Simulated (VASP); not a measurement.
# AlCo (I4/mmm) in VASP: single point with PBE

Aim: the single point of AlCo with PBE.

Everything below comes from runs of VASP 6.6.1. Logs are shortened: lines on timing, memory, paths and dates and some standing lists are left out, and cuts for length are marked.

### Step 1. The cell of the first run

It takes space group I4/mmm (No. 139, tetragonal). The conventional cell has a = 4.983 Å, b = 4.983 Å, c = 7.786 Å, α = 90.00°, β = 90.00°, γ = 90.00°. Al (site symmetry mmm) has 2 Al at 2.49 Å and 10 Co at 2.49 to 3.25 Å within 3.3 Å. Al (site symmetry 4/mmm) has 2 Co at 2.09 Å and 4 Al at 2.49 Å within 2.8 Å. Within 2.4 Å of Co (site symmetry 4mm) lie 1 Co at 1.81 Å and 1 Al at 2.09 Å. Within 2.5 Å of Co (site symmetry 4/mmm) lie 2 Co at 1.81 Å and 4 Al at 2.49 Å.

The cell was generated, and may not be a known phase.

### Step 2. Single point, PBE, collinear spin, ferrimagnetic start

File INCAR:

```
SYSTEM = AlCo
ALGO = Normal
EDIFF = 1E-6
ENCUT = 520
GGA = PE
ISIF = 2
ISMEAR = 0
ISPIN = 2
LASPH = .True.
LCHARG = .False.
LMAXMIX = 4
LORBIT = 11
LREAL = .False.
LWAVE = .False.
MAGMOM = 0 0 0 3 -3 -3
NBANDS = 31
NELM = 150
PREC = Accurate
SIGMA = 0.1
```

File KPOINTS:

```
k-points
0
Gamma
  6 6 6
  0 0 0
```

File POSCAR:

```
AlCo
1.0
   -2.4915502400      2.4915502400      3.8928305500
    2.4915502400     -2.4915502400      3.8928305500
    2.4915502400      2.4915502400     -3.8928305500
Al Co
3 3
Direct
    0.5000000000      0.0000000000      0.5000000000
    0.0000000000      0.5000000000      0.5000000000
    0.5000000000      0.5000000000      0.0000000000
    0.7679413600      0.7679413600      0.0000000000
    0.2320586400      0.2320586400      0.0000000000
    0.0000000000      0.0000000000      0.0000000000
```

Potentials or basis: VASP PAW PBE potentials, release 64 (Al, Co).

Run with:

```
cat potpaw_PBE.64/Al/POTCAR potpaw_PBE.64/Co/POTCAR > POTCAR
mpirun -np 1 vasp_std > vasp.out
```

OUTCAR:

```text
SYSTEM = AlCo
   EDIFF = 1E-6
   ENCUT = 520
   GGA = PE
   ISIF = 2
   ISMEAR = 0
   ISPIN = 2
   LASPH = .True.
   LORBIT = 11
   LREAL = .False.
   NELM = 150
   PREC = Accurate

 ion  position               nearest neighbor table
   1  0.500  0.000  0.500-   3 2.49   6 2.49   3 2.49   6 2.49   5 3.08   4 3.08   4 3.08   5 3.08

   2  0.000  0.500  0.500-   3 2.49   6 2.49   6 2.49   3 2.49   5 3.08   4 3.08   4 3.08   5 3.08

   3  0.500  0.500  0.000-   4 2.09   5 2.09   1 2.49   2 2.49   1 2.49   2 2.49
   4  0.768  0.768  0.000-   6 1.81   3 2.09   1 3.08   2 3.08   1 3.08   2 3.08
   5  0.232  0.232  0.000-   6 1.81   3 2.09   1 3.08   2 3.08   2 3.08   1 3.08
   6  0.000  0.000  0.000-   4 1.81   5 1.81   1 2.49   2 2.49   2 2.49   1 2.49

  LATTYP: Found a body centered tetragonal cell.
 ALAT       =     4.9831004800
 C/A-ratio  =     1.5624130260

  Lattice vectors:

 A1 = (  -2.4915502400,   2.4915502400,   3.8928305500)
 A2 = (   2.4915502400,  -2.4915502400,   3.8928305500)
 A3 = (   2.4915502400,   2.4915502400,  -3.8928305500)

Analysis of symmetry for initial positions (statically):
=====================================================================
 Subroutine PRICEL returns:
 Original cell was already a primitive cell.

 Routine SETGRP: Setting up the symmetry group for a
 body centered tetragonal supercell.

 Subroutine GETGRP returns: Found 16 space group operations
 (whereof 16 operations were pure point group operations)
 out of a pool of 16 trial point group operations.

The static configuration has the point symmetry D_4h.

Analysis of symmetry for dynamics (positions and initial velocities):
=====================================================================
 Subroutine PRICEL returns:
 Original cell was already a primitive cell.

 Routine SETGRP: Setting up the symmetry group for a
 body centered tetragonal supercell.

 Subroutine GETGRP returns: Found 16 space group operations
 (whereof 16 operations were pure point group operations)
 out of a pool of 16 trial point group operations.

The dynamic configuration has the point symmetry D_4h.

Analysis of structural, dynamic, and magnetic symmetry:
=====================================================================
 Subroutine PRICEL returns:
 Original cell was already a primitive cell.

 Routine SETGRP: Setting up the symmetry group for a
 body centered tetragonal supercell.

 Subroutine GETGRP returns: Found  8 space group operations
 (whereof  8 operations were pure point group operations)
 out of a pool of 16 trial point group operations.

The overall configuration has the point symmetry C_4v.

 Subroutine INISYM returns: Found  8 space group operations
 (whereof  8 operations are pure point group operations),
 and found     1 'primitive' translations

----------------------------------------------------------------------------------------

                                     Primitive cell

  volume of cell :      96.6640

  direct lattice vectors                    reciprocal lattice vectors
    -2.491550240  2.491550240  3.892830550     0.000000000  0.200678273  0.128441244
     2.491550240 -2.491550240  3.892830550     0.200678273  0.000000000  0.128441244
     2.491550240  2.491550240 -3.892830550     0.200678273  0.200678273  0.000000000

  length of vectors
     5.250692801  5.250692801  5.250692801     0.238262298  0.238262298  0.283801936

  position of ions in fractional coordinates (direct lattice)
     0.500000000  0.000000000  0.500000000
     0.000000000  0.500000000  0.500000000
     0.500000000  0.500000000  0.000000000
     0.767941360  0.767941360  0.000000000
     0.232058640  0.232058640  0.000000000
     0.000000000  0.000000000  0.000000000

  ion indices of the primitive-cell ions
   primitive index   ion index
                 1           1
                 2           2
                 3           3
                 4           4
                 5           5
                 6           6

----------------------------------------------------------------------------------------

 KPOINTS: k-points

Automatic generation of k-mesh.
 Grid dimensions read from file:
 generate k-points for:    6    6    6

 Generating k-lattice:

  Cartesian coordinates                     Fractional coordinates (reciprocal lattice)
     0.000000000  0.033446379  0.021406874     0.166666667  0.000000000 -0.000000000
     0.033446379  0.000000000  0.021406874     0.000000000  0.166666667 -0.000000000
     0.033446379  0.033446379  0.000000000     0.000000000  0.000000000  0.166666667

  Length of vectors
     0.039710383  0.039710383  0.047300323

  Shift w.r.t. Gamma in fractional coordinates (k-lattice)
     0.000000000  0.000000000  0.000000000

 Subroutine IBZKPT returns following result:
 ===========================================

 Found     30 irreducible k-points:

 Following reciprocal coordinates:
            Coordinates               Weight
  0.000000  0.000000  0.000000      1.000000
  0.166667 -0.000000  0.000000      8.000000
  0.333333 -0.000000  0.000000      8.000000
  0.500000 -0.000000  0.000000      4.000000
  0.166667  0.166667  0.000000      8.000000
  0.333333  0.166667  0.000000     16.000000
[... 16 lines left out ...]
 -0.333333 -0.333333  0.166667      8.000000
 -0.166667 -0.333333  0.166667      8.000000
 [... further k-points ...]
   k-points           NKPTS =     30   k-points in BZ     NKDIM =     30   number of bands    NBANDS=     31
   number of dos      NEDOS =    301   number of ions     NIONS =      6
   total plane-waves  NPLWV =  64000
   dimension x,y,z NGX =    40 NGY =   40 NGZ =   40
   dimension x,y,z NGXF=    80 NGYF=   80 NGZF=   80
   ions per type =               3   3
   NGX,Y,Z   is equivalent  to a cutoff of  12.66, 12.66, 12.66 a.u.
   NGXF,Y,Z  is equivalent  to a cutoff of  25.33, 25.33, 25.33 a.u.
 SYSTEM =  AlCo
   PREC   = accura    normal or accurate (medium, high low for compatibility)
   ISTART =      0    job   : 0-new  1-cont  2-samecut
   ICHARG =      2    charge: 1-file 2-atom 10-const
   ISPIN  =      2    spin polarized calculation?
   LNONCOLLINEAR =      F non collinear calculations
   LSORBIT =      F    spin-orbit coupling
   LASPH  =      T    aspherical Exc in radial PAW
   ENCUT  =  520.0 eV  38.22 Ry    6.18 a.u.   9.76  9.76  9.76*2*pi/ulx,y,z
   NELM   =    150;   NELMIN=  2; NELMDL= -5     # of ELM steps
   EDIFF  = 0.1E-05   stopping-criterion for ELM
   LREAL  =      F    real-space projection
   EDIFFG = 0.1E-04   stopping-criterion for IOM
   NSW    =      0    number of steps for IOM
   IBRION =     -1    ionic relax: 0-MD 1-quasi-New 2-CG
   NFREE  =      0    steps in history (QN), initial steepest desc. (CG)
   ISIF   =      2    stress and relaxation
   ISYM   =      2    0-nonsym 1-usesym 2-fastsym
   POTIM  = 0.5000    time-step for ionic-motion
   TEBEG  =    0.0;   TEEND  =   0.0 temperature during run
   PSTRESS=    0.0 pullay stress
   NELECT =      36.0000    total number of electrons
   NUPDOWN=      -1.0000    fix difference up-down
   EMIN   =  10.00;   EMAX   =-10.00  energy-range for DOS
   EFERMI =   0.00;   METHOD = LEGACY
   ISMEAR =     0;   SIGMA  =   0.10  broadening in eV -4-tet -1-fermi 0-gaus
   EFERMI_NEDOS =   21; number of points for ismear=-14 and -15
   IALGO  =     38    algorithm
   IMIX   =      4    mixing-type and parameters
     AMIX     =   0.40;   BMIX     =  1.00
     AMIX_MAG =   1.60;   BMIX_MAG =  1.00
  volume/ion in A,a.u.               =      16.11       108.72
  Fermi-wavevector in a.u.,A,eV,Ry     =   1.177843  2.225801 18.875554  1.387314
  Thomas-Fermi vector in A             =   2.314182
   LORBIT       =     11    0 simple, 1 ext, 2 COOP (PROOUT), +10 PAW based schemes
   GGA     = PE    functional components
   LHFCALC =     F    Hartree Fock is set to
   AEXX    =    0.0000 exact exchange contribution
   IVDW    =     0    specifies the selected vdW correction
   LEPSILON=     F    determine dielectric tensor
   LRPA    =     F    only Hartree local field effects (RPA)
 spin polarized calculation
 Gauss-broadening in eV      SIGMA  =   0.10
  energy-cutoff  :      520.00
  volume of cell :       96.66
 maximum number of plane-waves:      2618
   NGX = 19   NGY = 19   NGZ = 19

 number of electron      36.0000000 magnetization      -3.7514738

 Free energy of the ion-electron system (eV)
  ---------------------------------------------------
  ext. energy  EPLUGINS =         0.00000000
  ---------------------------------------------------
  free energy    TOTEN  =       -24.13519367 eV

  energy without entropy =      -24.11599586  energy(sigma->0) =      -24.12559476

 E-fermi :   6.8646     XC(G=0): -10.5260

 val. band max:        6.8636300954   @ k =   0.0000   0.0000   0.0000
 cond. band min:       6.8719230190   @ k =   0.0000   0.0000   0.0000
 fundamental gap:      0.0082929235
 Fermi energy:         6.8646038673

 spin component 1

 k-point     1 :       0.0000    0.0000    0.0000
  band No.  band energies     occupation
      1      -2.5500      1.00000
      2       2.3823      1.00000
      3       3.1582      1.00000
      4       3.1582      1.00000
      5       3.2803      1.00000
      6       3.2803      1.00000
[... 22 lines left out ...]
     29      12.2276      0.00000
     30      12.6731      0.00000

 k-point     2 :       0.1667   -0.0000    0.0000
  band No.  band energies     occupation
      1      -2.3283      1.00000
      2       2.1151      1.00000
      3       2.4567      1.00000
      4       3.1037      1.00000
      5       3.1840      1.00000
      6       3.4114      1.00000
[... 718 lines left out ...]
 k-point    24 :      -0.1667   -0.3333    0.1667
  band No.  band energies     occupation
      1      -1.8958      1.00000
      2       1.7422      1.00000
      3       2.1903      1.00000
      4       2.9725      1.00000
      5       3.0830      1.00000
      6       3.2818      1.00000
[... 22 lines left out ...]
     29      13.4250      0.00000
     30      14.3263      0.00000

 [... further k-points ...]

 spin component 2

 k-point     1 :       0.0000    0.0000    0.0000
  band No.  band energies     occupation
      1      -2.5835      1.00000
      2       1.4737      1.00000
      3       2.2337      1.00000
      4       2.2337      1.00000
      5       2.6916      1.00000
      6       2.6916      1.00000
[... 22 lines left out ...]
     29      11.9325      0.00000
     30      12.4730      0.00000

 k-point     2 :       0.1667   -0.0000    0.0000
  band No.  band energies     occupation
      1      -2.3620      1.00000
      2       1.4328      1.00000
      3       1.9935      1.00000
      4       2.1813      1.00000
      5       2.2214      1.00000
      6       2.8277      1.00000
[... 718 lines left out ...]
 k-point    24 :      -0.1667   -0.3333    0.1667
  band No.  band energies     occupation
      1      -1.9258      1.00000
      2       1.2804      1.00000
      3       1.6875      1.00000
      4       2.0677      1.00000
      5       2.1684      1.00000
      6       2.8508      1.00000
[... 22 lines left out ...]
     29      13.1653      0.00000
     30      14.1660      0.00000

 [... further k-points ...]

 [bands above 30 left out]

------------------------ aborting loop because EDIFF is reached ----------------------------------------

  FORCE on cell =-STRESS in cart. coord.  units (eV):
  Direction    XX          YY          ZZ          XY          YZ          ZX
  --------------------------------------------------------------------------------------
  -------------------------------------------------------------------------------------
  Total       -0.3609336     -0.3609336     33.1349017      0.0000000      0.0000000      0.0000000
  in kB       -5.9823680     -5.9823680    549.2012038      0.0000000      0.0000000      0.0000000
  external PRESSURE =     179.0788226 kB  Pullay stress =       0.0000000 kB

 VOLUME and BASIS-vectors are now :
 -----------------------------------------------------------------------------
  energy-cutoff  :      520.00
  volume of cell :       96.66
      direct lattice vectors                 reciprocal lattice vectors
    -2.491550240  2.491550240  3.892830550     0.000000000  0.200678273  0.128441244
     2.491550240 -2.491550240  3.892830550     0.200678273  0.000000000  0.128441244
     2.491550240  2.491550240 -3.892830550     0.200678273  0.200678273  0.000000000

 POSITION                                       TOTAL-FORCE (eV/Angst)
 -----------------------------------------------------------------------------------
      0.00000      2.49155      0.00000         0.000000      0.000000      0.000033
      2.49155      0.00000      0.00000         0.000000      0.000000      0.000033
      0.00000      0.00000      3.89283         0.000000      0.000000     -0.000013
      0.00000      0.00000      5.97893        -0.000000     -0.000000     -4.372658
      0.00000      0.00000      1.80673         0.000000      0.000000      4.372830
      0.00000      0.00000      0.00000         0.000000      0.000000     -0.000226
 -----------------------------------------------------------------------------------
    total drift:                               -0.000000     -0.000000     -0.000169

  FREE ENERGIE OF THE ION-ELECTRON SYSTEM (eV)
  ---------------------------------------------------
  free  energy   TOTEN  =       -24.1351936713 eV

  energy  without entropy=      -24.1159958582  energy(sigma->0) =      -24.12559476

 total charge

# of ion       s       p       d       tot
------------------------------------------
    1        0.450   0.305   0.000   0.755
    2        0.450   0.305   0.000   0.755
    3        0.527   0.465   0.000   0.991
    4        0.480   0.366   7.505   8.351
    5        0.480   0.366   7.505   8.351
    6        0.627   0.542   7.697   8.866
--------------------------------------------------
tot          3.014   2.347  22.707  28.069

 magnetization (x)

# of ion       s       p       d       tot
------------------------------------------
    1       -0.019   0.010   0.000  -0.009
    2       -0.019   0.010   0.000  -0.009
    3        0.006  -0.003   0.000   0.002
    4       -0.042  -0.028  -1.332  -1.401
    5       -0.042  -0.028  -1.332  -1.401
    6        0.010   0.012  -0.961  -0.939
--------------------------------------------------
tot         -0.106  -0.027  -3.625  -3.758
```

Run time: 5.7 min. Hardware: 1 thread of Intel Xeon Platinum 8375C at 2.90GHz (Ice Lake), shared host; peak memory 0.36 GiB.

What came out:

- Free energy: -24.1352 eV
- Pressure: 17.9 GPa
- Largest force: 4.373 eV/Å
- Net moment: -3.75 μB per cell
- Site moments: Al -0.01, +0.00 (each value once); Co -1.40, -0.94 (each value once) μB
- Valence electrons inside the program's atomic spheres: Al 0.76, 0.99 (each value once); Co 8.35, 8.87 (each value once)

Forces on the atoms (eV/Å):
```
Al   0.000  0.000  0.000
Al   0.000  0.000  0.000
Al   0.000  0.000  0.000
Co   0.000  0.000 -4.373
Co   0.000  0.000  4.373
Co   0.000  0.000  0.000
```

Stress tensor (GPa, compression positive):
```
-0.60  0.00  0.00
 0.00 -0.60  0.00
 0.00  0.00 54.92
```

Levels at points of the mesh, in eV from the Fermi level:
Spin up:
```
           k point  band 12  band 13  band 14  band 15  band 16  band 17  band 18  band 19  band 20  band 21
(0.00, 0.00, 0.00)    -0.52    -0.24    -0.16    -0.16     0.00     0.27     0.35     0.36     0.36     0.65
(0.50, 0.00, 0.00)    -1.05    -0.83    -0.52    -0.35    -0.21    -0.16     0.13     0.15     0.56     0.64
(0.50, 0.50, 0.00)    -1.46    -1.21    -0.75    -0.36    -0.29     0.01     0.40     0.68     0.69     1.52
(0.50, 0.50, 0.50)    -1.73    -1.62    -0.62    -0.58    -0.49     0.43     0.51     0.65     0.65     1.06
```
Spin down:
```tsv
k point	band 18	band 19	band 20	band 21	band 22	band 23
(0.00, 0.00, 0.00)	-0.41	-0.41	0.01	0.09	1.26	1.59
(0.50, 0.00, 0.00)	-0.66	-0.49	-0.48	-0.23	0.48	0.78
(0.50, 0.50, 0.00)	-1.15	-0.62	-0.59	0.38	3.02	3.85
(0.50, 0.50, 0.50)	-0.65	-0.65	-0.10	-0.06	3.23	3.23
```

Caveat: atoms lie so close that the PAW spheres overlap strongly, which falsifies energies and pressures; the stress differs along the axes, from -1 to 55 GPa; forces of over 1 eV/Å act on the atoms, so gaps and moduli don't describe the material at rest.
